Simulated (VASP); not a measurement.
# Cu (Cmcm) in VASP: single point with PBEsol

Aim: the single point of Cu with PBEsol.

All numbers are computed with VASP 6.6.1; they aren't measurements. Logs are shortened: lines on timing, memory, paths and dates and some standing lists are left out, and cuts for length are marked.

## 1. The cell of the first run

Symmetry: Cmcm, No. 63, orthorhombic system. Conventional cell: a = 2.430 Å, b = 7.920 Å, c = 2.468 Å, α = 90.00°, β = 90.00°, γ = 90.00°. Within 3.2 Å of Cu (site symmetry m2m) lie 10 Cu at 2.43 to 2.53 Å.

## 2. Single point, PBEsol

The input, INCAR:

```
PREC     = Accurate       # precision mode
ENCUT    = 820            # plane-wave cutoff, eV
EDIFF    = 1E-6           # SCF threshold, eV
ISMEAR   = 0              # smearing method
SIGMA    = 0.15           # smearing width, eV
LREAL    = F              # projectors in reciprocal space
LASPH    = T              # aspherical terms in the spheres
NELM     = 120            # most SCF steps
ALGO     = Normal         # electronic algorithm
ISIF     = 2              # what is computed and relaxed
LWAVE    = F              # write WAVECAR
LCHARG   = F              # write CHGCAR
GGA      = PS             # functional
NBANDS   = 26             # bands
GGA_COMPAT= F
```

The input, KPOINTS:

```
Automatic mesh
0
Gamma
  14 14 14
```

The input, POSCAR:

```
Cu
1.0
    1.2147975457     -3.9598457492      0.0000000000
    1.2147975457      3.9598457492      0.0000000000
    0.0000000000      0.0000000000      2.4677050578
Cu
2
Direct
    0.1338530443      0.8661469557      0.2500000000
    0.8661469557      0.1338530443      0.7500000000
```

Potentials or basis: VASP PAW PBE potentials, release 64 (Cu_sv_GW).

Started as:

```
$ cat potpaw_PBE.64/Cu_sv_GW/POTCAR > POTCAR
$ mpirun -np 1 vasp_std > vasp.out
```

OUTCAR:

```text
PREC = Accurate
   ENCUT = 820
   EDIFF = 1E-6
   ISMEAR = 0
   LREAL = F
   LASPH = T
   NELM = 120
   ISIF = 2
   GGA = PS

 ion  position               nearest neighbor table
   1  0.134  0.866  0.250-   2 2.45   2 2.45   2 2.53   2 2.53   2 2.53   2 2.53
   2  0.866  0.134  0.750-   1 2.45   1 2.45   1 2.53   1 2.53   1 2.53   1 2.53

  LATTYP: Found a base centered orthorhombic cell.
 ALAT       =     2.4295950914
 B/A-ratio  =     3.2596754605
 C/A-ratio  =     1.0156857274

  Lattice vectors:

 A1 = (   1.2147975457,  -3.9598457492,   0.0000000000)
 A2 = (   1.2147975457,   3.9598457492,   0.0000000000)
 A3 = (   0.0000000000,   0.0000000000,   2.4677050578)

Analysis of symmetry for initial positions (statically):
=====================================================================
 Subroutine PRICEL returns:
 Original cell was already a primitive cell.

 Routine SETGRP: Setting up the symmetry group for a
 base centered orthorhombic supercell.

 Subroutine GETGRP returns: Found  8 space group operations
 (whereof  4 operations were pure point group operations)
 out of a pool of  8 trial point group operations.

The static configuration has the point symmetry C_2h.
 The point group associated with its full space group is D_2h.

Analysis of symmetry for dynamics (positions and initial velocities):
=====================================================================
 Subroutine PRICEL returns:
 Original cell was already a primitive cell.

 Routine SETGRP: Setting up the symmetry group for a
 base centered orthorhombic supercell.

 Subroutine GETGRP returns: Found  8 space group operations
 (whereof  4 operations were pure point group operations)
 out of a pool of  8 trial point group operations.

The dynamic configuration has the point symmetry C_2h.
 The point group associated with its full space group is D_2h.

 Subroutine INISYM returns: Found  8 space group operations
 (whereof  4 operations are pure point group operations),
 and found     1 'primitive' translations

----------------------------------------------------------------------------------------

                                     Primitive cell

  volume of cell :      23.7414

  direct lattice vectors                    reciprocal lattice vectors
     1.214797546 -3.959845749  0.000000000     0.411591217 -0.126267545  0.000000000
     1.214797546  3.959845749  0.000000000     0.411591217  0.126267545  0.000000000
     0.000000000  0.000000000  2.467705058     0.000000000  0.000000000  0.405234814

  length of vectors
     4.141993655  4.141993655  2.467705058     0.430523893  0.430523893  0.405234814

  position of ions in fractional coordinates (direct lattice)
     0.133853044  0.866146956  0.250000000
     0.866146956  0.133853044  0.750000000

  ion indices of the primitive-cell ions
   primitive index   ion index
                 1           1
                 2           2

----------------------------------------------------------------------------------------

 KPOINTS: Automatic mesh

Automatic generation of k-mesh.
 Grid dimensions read from file:
 generate k-points for:   14   14   14

 Generating k-lattice:

  Cartesian coordinates                     Fractional coordinates (reciprocal lattice)
     0.029399373 -0.009019110  0.000000000     0.071428571  0.000000000  0.000000000
     0.029399373  0.009019110  0.000000000     0.000000000  0.071428571  0.000000000
     0.000000000  0.000000000  0.028945344     0.000000000  0.000000000  0.071428571

  Length of vectors
     0.030751707  0.030751707  0.028945344

  Shift w.r.t. Gamma in fractional coordinates (k-lattice)
     0.000000000  0.000000000  0.000000000

 Subroutine IBZKPT returns following result:
 ===========================================

 Found    456 irreducible k-points:

 Following reciprocal coordinates:
            Coordinates               Weight
  0.000000  0.000000  0.000000      1.000000
  0.071429 -0.000000  0.000000      4.000000
  0.142857  0.000000  0.000000      4.000000
  0.214286  0.000000  0.000000      4.000000
  0.285714  0.000000  0.000000      4.000000
  0.357143  0.000000  0.000000      4.000000
[... 16 lines left out ...]
  0.214286  0.142857  0.000000      4.000000
  0.285714  0.142857  0.000000      4.000000
 [... further k-points ...]
   k-points           NKPTS =    456   k-points in BZ     NKDIM =    456   number of bands    NBANDS=     26
   number of dos      NEDOS =    301   number of ions     NIONS =      2
   total plane-waves  NPLWV =  38400
   dimension x,y,z NGX =    40 NGY =   40 NGZ =   24
   dimension x,y,z NGXF=    80 NGYF=   80 NGZF=   48
   ions per type =               2
   NGX,Y,Z   is equivalent  to a cutoff of  16.05, 16.05, 16.17 a.u.
   NGXF,Y,Z  is equivalent  to a cutoff of  32.11, 32.11, 32.34 a.u.
 SYSTEM =  unknown system
   PREC   = accura    normal or accurate (medium, high low for compatibility)
   ISTART =      0    job   : 0-new  1-cont  2-samecut
   ICHARG =      2    charge: 1-file 2-atom 10-const
   ISPIN  =      1    spin polarized calculation?
   LNONCOLLINEAR =      F non collinear calculations
   LSORBIT =      F    spin-orbit coupling
   LASPH  =      T    aspherical Exc in radial PAW
   ENCUT  =  820.0 eV  60.27 Ry    7.76 a.u.   9.67  9.67  5.76*2*pi/ulx,y,z
   NELM   =    120;   NELMIN=  2; NELMDL= -5     # of ELM steps
   EDIFF  = 0.1E-05   stopping-criterion for ELM
   LREAL  =      F    real-space projection
   EDIFFG = 0.1E-04   stopping-criterion for IOM
   NSW    =      0    number of steps for IOM
   IBRION =     -1    ionic relax: 0-MD 1-quasi-New 2-CG
   NFREE  =      0    steps in history (QN), initial steepest desc. (CG)
   ISIF   =      2    stress and relaxation
   ISYM   =      2    0-nonsym 1-usesym 2-fastsym
   POTIM  = 0.5000    time-step for ionic-motion
   TEBEG  =    0.0;   TEEND  =   0.0 temperature during run
   PSTRESS=    0.0 pullay stress
   NELECT =      38.0000    total number of electrons
   NUPDOWN=      -1.0000    fix difference up-down
   EMIN   =  10.00;   EMAX   =-10.00  energy-range for DOS
   EFERMI =   0.00;   METHOD = LEGACY
   ISMEAR =     0;   SIGMA  =   0.15  broadening in eV -4-tet -1-fermi 0-gaus
   EFERMI_NEDOS =   21; number of points for ismear=-14 and -15
   IALGO  =     38    algorithm
   IMIX   =      4    mixing-type and parameters
     AMIX     =   0.40;   BMIX     =  1.00
     AMIX_MAG =   1.60;   BMIX_MAG =  1.00
  volume/ion in A,a.u.               =      11.87        80.11
  Fermi-wavevector in a.u.,A,eV,Ry     =   1.914995  3.618815 49.895344  3.667204
  Thomas-Fermi vector in A             =   2.950786
   LORBIT       =      0    0 simple, 1 ext, 2 COOP (PROOUT), +10 PAW based schemes
   GGA     = PS    functional components
   LHFCALC =     F    Hartree Fock is set to
   AEXX    =    0.0000 exact exchange contribution
   IVDW    =     0    specifies the selected vdW correction
   LEPSILON=     F    determine dielectric tensor
   LRPA    =     F    only Hartree local field effects (RPA)
 non-spin polarized calculation
 Gauss-broadening in eV      SIGMA  =   0.15
  energy-cutoff  :      820.00
  volume of cell :       23.74
 maximum number of plane-waves:      1288
   NGX = 19   NGY = 19   NGZ = 11

 number of electron      38.0000018 magnetization

 Free energy of the ion-electron system (eV)
  ---------------------------------------------------
  ext. energy  EPLUGINS =         0.00000000
  ---------------------------------------------------
  free energy    TOTEN  =        -8.45710215 eV

  energy without entropy =       -8.45034883  energy(sigma->0) =       -8.45372549

 E-fermi :   7.3276     XC(G=0): -13.4814

 val. band max:        7.3194505028   @ k =  -0.0714   0.0714   0.5000
 cond. band min:       7.3314199558   @ k =  -0.2143   0.1429   0.5000
 fundamental gap:      0.0119694530
 Fermi energy:         7.3275905559

 k-point     1 :       0.0000    0.0000    0.0000
  band No.  band energies     occupation
      1    -104.9575      2.00000
      2    -104.9381      2.00000
      3     -62.5499      2.00000
      4     -62.4587      2.00000
      5     -62.4194      2.00000
      6     -62.4192      2.00000
[... 18 lines left out ...]
     25      26.9874      0.00000
     26      28.9921      0.00000

 k-point     2 :       0.0714   -0.0000    0.0000
  band No.  band energies     occupation
      1    -104.9568      2.00000
      2    -104.9377      2.00000
      3     -62.5483      2.00000
      4     -62.4577      2.00000
      5     -62.4227      2.00000
      6     -62.4192      2.00000
[... 18 lines left out ...]
     25      27.5242      0.00000
     26      30.7365      0.00000

 k-point     3 :       0.1429    0.0000    0.0000
  band No.  band energies     occupation
      1    -104.9549      2.00000
      2    -104.9369      2.00000
      3     -62.5440      2.00000
      4     -62.4554      2.00000
      5     -62.4345      2.00000
      6     -62.4192      2.00000
[... 18 lines left out ...]
     25      27.8004      0.00000
     26      31.1451      0.00000

 k-point     4 :       0.2143    0.0000    0.0000
  band No.  band energies     occupation
      1    -104.9522      2.00000
      2    -104.9358      2.00000
      3     -62.5378      2.00000
      4     -62.4535      2.00000
      5     -62.4520      2.00000
      6     -62.4315      2.00000
[... 18 lines left out ...]
     25      28.0749      0.00000
     26      31.4609      0.00000
[... 496 lines left out ...]
      1    -104.9496      2.00000
      2    -104.9341      2.00000
      3     -62.5363      2.00000
      4     -62.4722      2.00000
      5     -62.4548      2.00000
      6     -62.4494      2.00000
[... 18 lines left out ...]
     25      28.3442      0.00000
     26      32.5428      0.00000

 k-point    23 :       0.2143    0.1429    0.0000
  band No.  band energies     occupation
      1    -104.9465      2.00000
      2    -104.9333      2.00000
      3     -62.5329      2.00000
      4     -62.4908      2.00000
      5     -62.4721      2.00000
      6     -62.4457      2.00000
[... 18 lines left out ...]
     25      28.7521      0.00000
     26      30.5276      0.00000

 k-point    24 :       0.2857    0.1429    0.0000
  band No.  band energies     occupation
      1    -104.9440      2.00000
      2    -104.9333      2.00000
      3     -62.5317      2.00000
      4     -62.5043      2.00000
      5     -62.4802      2.00000
      6     -62.4421      2.00000
[... 18 lines left out ...]
     25      27.9624      0.00000
     26      29.2903      0.00000

 [... further k-points ...]

------------------------ aborting loop because EDIFF is reached ----------------------------------------

  FORCE on cell =-STRESS in cart. coord.  units (eV):
  Direction    XX          YY          ZZ          XY          YZ          ZX
  --------------------------------------------------------------------------------------
  -------------------------------------------------------------------------------------
  Total       -0.2017681     -0.2507901     -0.1843671      0.0000000     -0.0000000      0.0000000
  in kB      -13.6162545    -16.9244900    -12.4419535      0.0000000     -0.0000000      0.0000000
  external PRESSURE =     -14.3275660 kB  Pullay stress =       0.0000000 kB

 VOLUME and BASIS-vectors are now :
 -----------------------------------------------------------------------------
  energy-cutoff  :      820.00
  volume of cell :       23.74
      direct lattice vectors                 reciprocal lattice vectors
     1.214797546 -3.959845749  0.000000000     0.411591217 -0.126267545  0.000000000
     1.214797546  3.959845749  0.000000000     0.411591217  0.126267545  0.000000000
     0.000000000  0.000000000  2.467705058     0.000000000  0.000000000  0.405234814

 POSITION                                       TOTAL-FORCE (eV/Angst)
 -----------------------------------------------------------------------------------
      1.21480      2.89977      0.61693         0.000000     -0.006461      0.000000
      1.21480     -2.89977      1.85078         0.000000      0.006461     -0.000000
 -----------------------------------------------------------------------------------
    total drift:                                0.000000      0.000000     -0.000000

  FREE ENERGIE OF THE ION-ELECTRON SYSTEM (eV)
  ---------------------------------------------------
  free  energy   TOTEN  =        -8.4571021493 eV

  energy  without entropy=       -8.4503488276  energy(sigma->0) =       -8.45372549
```

It took 5.4 min on 1 thread of AMD EPYC 9R45 (Zen 5), shared host; peak memory 0.59 GiB.

Results:

```yaml
Free_energy: -8.4571 eV
Pressure: -1.4 GPa
Largest_force: 0.006 eV/Å
Band_gap_on_the_k_mesh: zero (bands 19 and 20 overlap by 5.56 eV)
```

Forces on the atoms (eV/Å):
```
Cu   0.000 -0.006  0.000
Cu   0.000  0.006  0.000
```

Levels at points of the mesh, in eV from the Fermi level:
| k point | band 17 | band 18 | band 19 | band 20 | band 21 | band 22 |
| --- | --- | --- | --- | --- | --- | --- |
| (0.00, 0.00, 0.00) | -1.79 | -1.65 | -1.39 | -0.14 | 4.86 | 14.75 |
| (0.50, 0.00, 0.00) | -2.09 | -1.61 | -0.46 | 1.29 | 2.49 | 6.92 |
| (0.50, 0.50, 0.00) | -2.27 | -1.89 | -1.55 | -1.48 | 13.69 | 15.38 |
| (0.00, 0.00, 0.50) | -1.67 | -1.67 | 0.01 | 0.01 | 8.22 | 8.22 |
| (0.50, 0.00, 0.50) | -1.22 | -1.22 | 3.66 | 3.66 | 7.50 | 7.50 |
| (0.50, 0.50, 0.50) | -1.52 | -1.52 | -1.04 | -1.04 | 3.73 | 3.73 |

Caveat: the PAW data sets were made with another functional, which shifts forces and pressure a little.
